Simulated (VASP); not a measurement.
## C: relaxation of cell and atoms with PBE+D3(BJ)

Crystal: C.

```xyz
2
Lattice="2.1243 -1.2263 -0.0133 2.1243 1.2263 -0.0133 -1.4006 0.0000 3.0388" Properties=species:S:1:pos:R:3 pbc="T T T"
C     3.5404    0.0000   -0.0207
C    -0.6924    0.0000    3.0329
```

```yaml
Program: VASP 6.6.1
Task: relaxation of cell and atoms
Functional: PBE
Dispersion: D3(BJ)
Potentials_or_basis: VASP PAW PBE potentials, release 64 (C)
Cutoff: 600 eV
k_mesh: 16 × 16 × 12
Occupations: gaussian, width 0.01 eV
Spin: no spin polarisation
Target_pressure: 7 GPa
Dipole_correction: no
Further_INCAR_settings: ALGO = Normal; EDIFF = 1e-07; IBRION = 2; EDIFFG = -0.001; NSW = 80; ISIF = 3
```

```
Relaxed volume                                             : 7.85 Å³/atom
Relaxed cell                                               : a = 2.453 Å, b = 2.453 Å, c = 3.330 Å, α = 111.68°, β = 111.68°, γ = 60.00°
Space group after relaxing (to 0.1 Å)                      : R-3m (No. 166)
Energy change on relaxing (the run minimises the enthalpy) : +1.8 meV/atom
Ionic steps                                                : 18
Pressure after relaxing                                    : 7.0 GPa
Dispersion energy per atom                                 : -0.177 eV
```

The path:
| step | energy change (eV) | largest force (eV/Å) | pressure (GPa) | volume (Å³) |
| --- | --- | --- | --- | --- |
| 1 | 0.0000 | 0.0196 | 7.01 | 15.79 |
| 2 | 0.0000 | 0.0674 | 6.29 | 15.79 |
| 3 | -0.0001 | 0.0274 | 6.65 | 15.79 |
| 4 | 0.0006 | 0.0092 | 6.65 | 15.77 |
| 5 | 0.0010 | 0.0262 | 6.63 | 15.76 |
| 6 | 0.0023 | 0.0138 | 7.02 | 15.73 |
| 7 | 0.0025 | 0.0160 | 7.08 | 15.73 |
| 8 | 0.0030 | 0.0231 | 7.23 | 15.72 |
| 9 | 0.0026 | 0.0175 | 7.11 | 15.72 |
| 10 | 0.0033 | 0.0032 | 7.16 | 15.71 |
| 11 | 0.0035 | 0.0019 | 7.14 | 15.70 |
| 12 | 0.0038 | 0.0068 | 7.15 | 15.70 |
| 13 | 0.0036 | 0.0039 | 7.13 | 15.70 |
| 14 | 0.0034 | 0.0079 | 6.89 | 15.70 |
| 15 | 0.0035 | 0.0032 | 6.99 | 15.70 |
| 16 | 0.0035 | 0.0027 | 6.98 | 15.70 |
| 17 | 0.0035 | 0.0013 | 6.98 | 15.70 |
| 18 | 0.0035 | 0.0002 | 7.00 | 15.70 |

Final structure:
```
CELL_PARAMETERS angstrom
2.12453 -1.22672 -0.01361
2.12453 1.22672 -0.01361
-1.40123 0.00000 3.02129
ATOMIC_POSITIONS crystal
C 0.83356 0.83356 0.00068
C 0.16644 0.16644 0.99932
```

It took 8.8 min on 1 thread of Oxide Virtual Turin-like Processor (shared host), peak memory 0.19 GiB.

Caveat: the cell is relaxed towards a set pressure, so the run minimises the enthalpy, not the energy.
